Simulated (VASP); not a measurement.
# Si (Fd-3m) in VASP: a series of runs, part 2 of 2

VASP 6.6.1. Earlier steps stand in the parts before.

### 3 Single point, PBE (20.48 Å³/atom)

This run uses another cell than the first one, of 20.48 Å³/atom.

The input, INCAR:

```
SYSTEM = Si
PREC = Accurate
ENCUT = 500
EDIFF = 1E-6
ISMEAR = 0
SIGMA = 0.05
LREAL = .False.
LASPH = .True.
NELM = 120
ALGO = Normal
ISIF = 2
LWAVE = .False.
LCHARG = .False.
GGA = PE
NBANDS = 11
GGA_COMPAT = .False.
```

The input, KPOINTS:

```
regular mesh
0
Gamma
  6 6 6
  0 0 0
```

The input, POSCAR:

```
Si
1.0
    0.0000000000      2.7357621192      2.7357621192
    2.7357621192      0.0000000000      2.7357621192
    2.7357621192      2.7357621192      0.0000000000
Si
2
Direct
    0.5000000000      0.5000000000      0.5000000000
    0.7500000000      0.7500000000      0.7500000000
```

Potentials or basis: VASP PAW PBE potentials, release 64 (Si).

The run is started by

```bash
$ cat potpaw_PBE.64/Si/POTCAR > POTCAR
$ mpirun -np 1 vasp_std > vasp.out
```

OUTCAR:

```text
SYSTEM = Si
   PREC = Accurate
   ENCUT = 500
   EDIFF = 1E-6
   ISMEAR = 0
   LREAL = .False.
   LASPH = .True.
   NELM = 120
   ISIF = 2
   GGA = PE

 ion  position               nearest neighbor table
   1  0.500  0.500  0.500-   2 2.37   2 2.37   2 2.37   2 2.37
   2  0.750  0.750  0.750-   1 2.37   1 2.37   1 2.37   1 2.37

  LATTYP: Found a face centered cubic cell.
 ALAT       =     5.4715242384

  Lattice vectors:

 A1 = (   0.0000000000,   2.7357621192,   2.7357621192)
 A2 = (   2.7357621192,   0.0000000000,   2.7357621192)
 A3 = (   2.7357621192,   2.7357621192,   0.0000000000)

Analysis of symmetry for initial positions (statically):
=====================================================================
 Subroutine PRICEL returns:
 Original cell was already a primitive cell.

 Routine SETGRP: Setting up the symmetry group for a
 face centered cubic supercell.

 Subroutine GETGRP returns: Found 48 space group operations
 (whereof 24 operations were pure point group operations)
 out of a pool of 48 trial point group operations.

The static configuration has the point symmetry T_d .
 The point group associated with its full space group is O_h .

Analysis of symmetry for dynamics (positions and initial velocities):
=====================================================================
 Subroutine PRICEL returns:
 Original cell was already a primitive cell.

 Routine SETGRP: Setting up the symmetry group for a
 face centered cubic supercell.

 Subroutine GETGRP returns: Found 48 space group operations
 (whereof 24 operations were pure point group operations)
 out of a pool of 48 trial point group operations.

The dynamic configuration has the point symmetry T_d .
 The point group associated with its full space group is O_h .

 Subroutine INISYM returns: Found 48 space group operations
 (whereof 24 operations are pure point group operations),
 and found     1 'primitive' translations

----------------------------------------------------------------------------------------

                                     Primitive cell

  volume of cell :      40.9510

  direct lattice vectors                    reciprocal lattice vectors
     0.000000000  2.735762119  2.735762119    -0.182764428  0.182764428  0.182764428
     2.735762119  0.000000000  2.735762119     0.182764428 -0.182764428  0.182764428
     2.735762119  2.735762119  0.000000000     0.182764428  0.182764428 -0.182764428

  length of vectors
     3.868951892  3.868951892  3.868951892     0.316557276  0.316557276  0.316557276

  position of ions in fractional coordinates (direct lattice)
     0.500000000  0.500000000  0.500000000
     0.750000000  0.750000000  0.750000000

  ion indices of the primitive-cell ions
   primitive index   ion index
                 1           1
                 2           2

----------------------------------------------------------------------------------------

 KPOINTS: regular mesh

Automatic generation of k-mesh.
 Grid dimensions read from file:
 generate k-points for:    6    6    6

 Generating k-lattice:

  Cartesian coordinates                     Fractional coordinates (reciprocal lattice)
    -0.030460738  0.030460738  0.030460738     0.166666667  0.000000000  0.000000000
     0.030460738 -0.030460738  0.030460738     0.000000000  0.166666667  0.000000000
     0.030460738  0.030460738 -0.030460738     0.000000000  0.000000000  0.166666667

[... 30 lines left out ...]
   number of dos      NEDOS =    301   number of ions     NIONS =      2
   total plane-waves  NPLWV =  21952
   dimension x,y,z NGX =    28 NGY =   28 NGZ =   28
   dimension x,y,z NGXF=    56 NGYF=   56 NGZF=   56
   ions per type =               2
   NGX,Y,Z   is equivalent  to a cutoff of  12.03, 12.03, 12.03 a.u.
   NGXF,Y,Z  is equivalent  to a cutoff of  24.06, 24.06, 24.06 a.u.
 SYSTEM =  Si
   PREC   = accura    normal or accurate (medium, high low for compatibility)
   ISTART =      0    job   : 0-new  1-cont  2-samecut
   ICHARG =      2    charge: 1-file 2-atom 10-const
   ISPIN  =      1    spin polarized calculation?
   LNONCOLLINEAR =      F non collinear calculations
   LSORBIT =      F    spin-orbit coupling
   LASPH  =      T    aspherical Exc in radial PAW
   ENCUT  =  500.0 eV  36.75 Ry    6.06 a.u.   7.05  7.05  7.05*2*pi/ulx,y,z
   NELM   =    120;   NELMIN=  2; NELMDL= -5     # of ELM steps
   EDIFF  = 0.1E-05   stopping-criterion for ELM
   LREAL  =      F    real-space projection
   EDIFFG = 0.1E-04   stopping-criterion for IOM
   NSW    =      0    number of steps for IOM
   IBRION =     -1    ionic relax: 0-MD 1-quasi-New 2-CG
   NFREE  =      0    steps in history (QN), initial steepest desc. (CG)
   ISIF   =      2    stress and relaxation
   ISYM   =      2    0-nonsym 1-usesym 2-fastsym
   POTIM  = 0.5000    time-step for ionic-motion
   TEBEG  =    0.0;   TEEND  =   0.0 temperature during run
   PSTRESS=    0.0 pullay stress
   NELECT =       8.0000    total number of electrons
   NUPDOWN=      -1.0000    fix difference up-down
   EMIN   =  10.00;   EMAX   =-10.00  energy-range for DOS
   EFERMI =   0.00;   METHOD = LEGACY
   ISMEAR =     0;   SIGMA  =   0.05  broadening in eV -4-tet -1-fermi 0-gaus
   EFERMI_NEDOS =   21; number of points for ismear=-14 and -15
   IALGO  =     38    algorithm
   IMIX   =      4    mixing-type and parameters
     AMIX     =   0.40;   BMIX     =  1.00
     AMIX_MAG =   1.60;   BMIX_MAG =  1.00
  volume/ion in A,a.u.               =      20.48       138.18
  Fermi-wavevector in a.u.,A,eV,Ry     =   0.949912  1.795073 12.276971  0.902332
  Thomas-Fermi vector in A             =   2.078239
   LORBIT       =      0    0 simple, 1 ext, 2 COOP (PROOUT), +10 PAW based schemes
   GGA     = PE    functional components
   LHFCALC =     F    Hartree Fock is set to
   AEXX    =    0.0000 exact exchange contribution
   IVDW    =     0    specifies the selected vdW correction
   LEPSILON=     F    determine dielectric tensor
   LRPA    =     F    only Hartree local field effects (RPA)
 non-spin polarized calculation
 Gauss-broadening in eV      SIGMA  =   0.05
  energy-cutoff  :      500.00
  volume of cell :       40.95
 maximum number of plane-waves:      1056
   NGX = 15   NGY = 15   NGZ = 15

 number of electron       8.0000000 magnetization

 Free energy of the ion-electron system (eV)
  ---------------------------------------------------
  ext. energy  EPLUGINS =         0.00000000
  ---------------------------------------------------
  free energy    TOTEN  =       -10.82632609 eV

  energy without entropy =      -10.82632609  energy(sigma->0) =      -10.82632609

 E-fermi :   5.8714     XC(G=0):  -9.3168

 val. band max:        5.6086231778   @ k =   0.0000   0.0000   0.0000
 cond. band min:       6.3599884955   @ k =   0.5000   0.5000   0.0000
 fundamental gap:      0.7513653177
 Fermi energy:         5.8713759340

 k-point     1 :       0.0000    0.0000    0.0000
  band No.  band energies     occupation
      1      -6.1972      2.00000
      2       5.6086      2.00000
      3       5.6086      2.00000
      4       5.6086      2.00000
      5       8.1617      0.00000
      6       8.1617      0.00000
      7       8.1617      0.00000
      8       8.7256      0.00000
      9      13.3131      0.00000
     10      13.3131      0.00000
     11      13.4793      0.00000
[... 197 lines left out ...]
 k-point    16 :      -0.3333    0.5000    0.1667
  band No.  band energies     occupation
      1      -2.0207      2.00000
      2      -2.0207      2.00000
      3       2.0524      2.00000
      4       2.0524      2.00000
      5       8.3578      0.00000
      6       8.3578      0.00000
      7      12.2889      0.00000
      8      12.2889      0.00000
      9      16.0474      0.00000
     10      16.0474      0.00000
     11      18.3879      0.00000

------------------------ aborting loop because EDIFF is reached ----------------------------------------

  FORCE on cell =-STRESS in cart. coord.  units (eV):
  Direction    XX          YY          ZZ          XY          YZ          ZX
  --------------------------------------------------------------------------------------
  -------------------------------------------------------------------------------------
  Total       -0.0200547     -0.0200547     -0.0200547     -0.0000000      0.0000000      0.0000000
  in kB       -0.7846256     -0.7846256     -0.7846256     -0.0000000      0.0000000      0.0000000
  external PRESSURE =      -0.7846256 kB  Pullay stress =       0.0000000 kB

 VOLUME and BASIS-vectors are now :
 -----------------------------------------------------------------------------
  energy-cutoff  :      500.00
  volume of cell :       40.95
      direct lattice vectors                 reciprocal lattice vectors
     0.000000000  2.735762119  2.735762119    -0.182764428  0.182764428  0.182764428
     2.735762119  0.000000000  2.735762119     0.182764428 -0.182764428  0.182764428
     2.735762119  2.735762119  0.000000000     0.182764428  0.182764428 -0.182764428

 POSITION                                       TOTAL-FORCE (eV/Angst)
 -----------------------------------------------------------------------------------
      2.73576      2.73576      2.73576         0.000000      0.000000      0.000000
      4.10364      4.10364      4.10364        -0.000000     -0.000000     -0.000000
 -----------------------------------------------------------------------------------
    total drift:                                0.000000      0.000000     -0.000000

  FREE ENERGIE OF THE ION-ELECTRON SYSTEM (eV)
  ---------------------------------------------------
  free  energy   TOTEN  =       -10.8263260853 eV

  energy  without entropy=      -10.8263260853  energy(sigma->0) =      -10.82632609
```

stdout:

```text
POSCAR found type information on POSCAR Si
 POSCAR found :  1 types and       2 ions
 scaLAPACK will be used
 LDA part: xc-table for (Slater+PW92), standard interpolation
 POSCAR, INCAR and KPOINTS ok, starting setup
 FFT: planning ... GRIDC
 FFT: planning ... GRID_SOFT
 FFT: planning ... GRID
 WAVECAR not read
 entering main loop
```

It took 5.8 s on 1 thread of Intel Xeon 8481C, shared host; peak memory 0.14 GiB.

Results:

```yaml
Free_energy: -10.8263 eV
Pressure: -0.1 GPa
Band_gap_on_the_k_mesh: 0.75 eV (least direct gap 2.55 eV)
```

Levels at points of the mesh, in eV from the valence-band top:
```
           k point  band 2  band 3  band 4  band 5  band 6  band 7
(0.00, 0.00, 0.00)    0.00    0.00    0.00    2.55    2.55    2.55
(0.50, 0.00, 0.00)   -6.86   -1.18   -1.18    1.46    3.35    3.35
(0.50, 0.50, 0.00)   -7.74   -2.79   -2.79    0.75    0.75    9.92
```

A k mesh can miss the band edges.

### 4 Single point, PBE, non-collinear spin, zero start, spin-orbit coupling

This run uses another cell than the first one, of 20.48 Å³/atom.

The input, INCAR:

```
SYSTEM = Si
  ALGO = Normal
  EDIFF = 1E-6
  ENCUT = 500
  GGA = PE
  GGA_COMPAT = .False.
  ISIF = 2
  ISMEAR = 0
  LASPH = .True.
  LCHARG = .True.
  LORBIT = 11
  LORBMOM = .True.
  LREAL = .False.
  LSORBIT = .True.
  LVHAR = .True.
  LWAVE = .False.
  MAGMOM = 0 0 0 0 0 0
  NBANDS = 20
  NELM = 200
  PREC = Accurate
  SIGMA = 0.05
```

The input, KPOINTS:

```
k-points
0
Gamma
  14 14 14
  0 0 0
```

POSCAR is that of step 3.

The run is started by

```bash
$ cat potpaw_PBE.64/Si/POTCAR > POTCAR
$ mpirun -np 1 vasp_ncl > vasp.out
```

Wall time 2.1 min (1 thread of Intel Xeon 8481C, shared host); peak memory 0.3 GiB.

The run converged. Its results:

| Item | Value |
| --- | --- |
| Free energy | -10.8502 eV |
| Pressure | -0.1 GPa |
| Net moment | 0.00 μB per cell |
| Valence electrons inside the program's atomic spheres | Si 1.68 |

Moments on the atoms (μB; x, y, z):
```
Si  0.00 0.00 0.00
Si  0.00 0.00 0.00
```

### 5 Summary

| spin | cell | k mesh | gap on the mesh (eV) | pressure (GPa) |
| --- | --- | --- | --- | --- |
| off | a = 3.858 Å, angles 60.0°, 2 atoms | 6 × 6 × 6 | 0.73 | 0.7 |
| off | a = 3.869 Å, angles 60.0°, 2 atoms | 6 × 6 × 6 | 0.75 | -0.1 |
| non-collinear, zero start, SOC | a = 3.869 Å, angles 60.0°, 2 atoms | 14 × 14 × 14 | - | -0.1 |

Alike in all rows: task single point; level PBE; potentials or basis VASP PAW PBE potentials, release 64 (Si); cutoff (eV) 500; smearing gaussian 0.05 eV.

Total energies depend on the potentials used, so only differences within one code and one set of settings carry meaning.
